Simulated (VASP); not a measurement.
# MgSe: electric field gradients with PBE

Crystal: MgSe.

```
Mg Se
1.0
     4.34811    0.00000    0.00000
    -2.17406    3.76557    0.00000
     0.00000    0.00000    6.81672
Mg Se
2 2
Cartesian
  2.1741 1.2552 3.3969
  0.0000 2.5104 6.8052
  2.1741 1.2552 5.9761
  0.0000 2.5104 2.5678
```

This cell differs from its parent crystal: equal xx and yy strain of +3 %.

```yaml
Program: VASP 6.6.1
Task: electric field gradients
Functional: PBE
Potentials_or_basis: VASP PAW PBE potentials, release 64 (Mg, Se)
Cutoff: 520 eV
k_mesh: 7 × 7 × 4
Occupations: fermi-dirac, width 0.01 eV
Spin: no spin polarisation
Dipole_correction: no
Further_INCAR_settings: ALGO = Normal; EDIFF = 1e-08; NBANDS = 16
```

| Property | Result |
| --- | --- |
| Pressure | -1.5 GPa |
| Largest force | 0.174 eV/Å |
| Band gap on the k mesh | 2.36 eV |
| Largest electric field gradient by atom | Mg -2.2; Se -13.8 V/Å² |

Forces in eV/Å, atoms in the order of the input:
```
Mg   0.000  0.000 -0.174
Mg   0.000  0.000 -0.174
Se   0.000  0.000  0.174
Se   0.000  0.000  0.174
```

Stress tensor (GPa, compression positive):
```
-2.21  0.00  0.00
 0.00 -2.21  0.00
 0.00  0.00 -0.06
```

Levels at points of the mesh, in eV from the valence-band top:
```tsv
k point	band 5	band 6	band 7	band 8	band 9	band 10	band 11	band 12
(0.00, 0.00, 0.00)	-0.58	-0.12	-0.12	0.00	2.36	3.58	6.52	6.52
(0.00, 0.00, 0.50)	-0.36	-0.36	-0.36	-0.36	3.84	3.84	6.72	6.72
```

Electric field gradients, principal values (V/Å²):
```tsv
atom	least	middle	greatest (by size)
1 Mg	1.118	1.118	-2.236
2 Mg	1.118	1.118	-2.236
3 Se	6.901	6.901	-13.802
4 Se	6.901	6.901	-13.802
```

Run time: 69 s on 1 thread of Intel Xeon 8259CL (shared host), peak memory 0.24 GiB.

Caveat: the cell differs from its parent crystal (equal xx and yy strain of +3 %); without QUAD_EFG the Cq values of the log hold for a quadrupole moment of 1 mb, not for the nuclei.
